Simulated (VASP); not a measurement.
A run of VASP 6.6.1:

The input INCAR:

```
SYSTEM = LuPdO2
  PREC = Accurate
  ENCUT = 700
  EDIFF = 1E-6
  ISMEAR = 0
  SIGMA = 0.1
  LREAL = .False.
  LASPH = .True.
  NELM = 120
  ALGO = Normal
  ISIF = 2
  LWAVE = .False.
  LCHARG = .False.
  GGA = PE
  NBANDS = 36
  GGA_COMPAT = .False.
```

Contents of KPOINTS:

```
regular mesh
0
Gamma
  6 6 6
  0 0 0
```

POSCAR

```
LuPdO2
1.0
    2.3859948500      1.3775547700      3.5350380700
   -2.3859948500      1.3775547700      3.5350380700
    0.0000000000     -2.7551095300      3.5350380700
Lu Pd O
1 1 2
Direct
    0.5000000000      0.5000000000      0.5000000000
    0.0000000000      0.0000000000      0.0000000000
    0.3418780400      0.3418780400      0.3418780400
    0.6581219600      0.6581219600      0.6581219600
```

Potentials or basis: VASP PAW PBE potentials, release 64 (Lu, Pd_sv_GW, O).

Run with:

```console
$ cat potpaw_PBE.64/Lu/POTCAR potpaw_PBE.64/Pd_sv_GW/POTCAR potpaw_PBE.64/O/POTCAR > POTCAR
$ mpirun -np 1 vasp_std > vasp.out
```

Hardware: 1 thread of Intel(R) Xeon(R) Platinum 8375C CPU @ 2.90GHz (Ice Lake), on a shared host.

Problem. Estimate the wall time of this run.

Solution. Wall time 4.8 min on 1 thread of Intel(R) Xeon(R) Platinum 8375C CPU @ 2.90GHz (Ice Lake) (shared host), peak memory 0.34 GiB. Counts: scf iterations 19, k points 32.
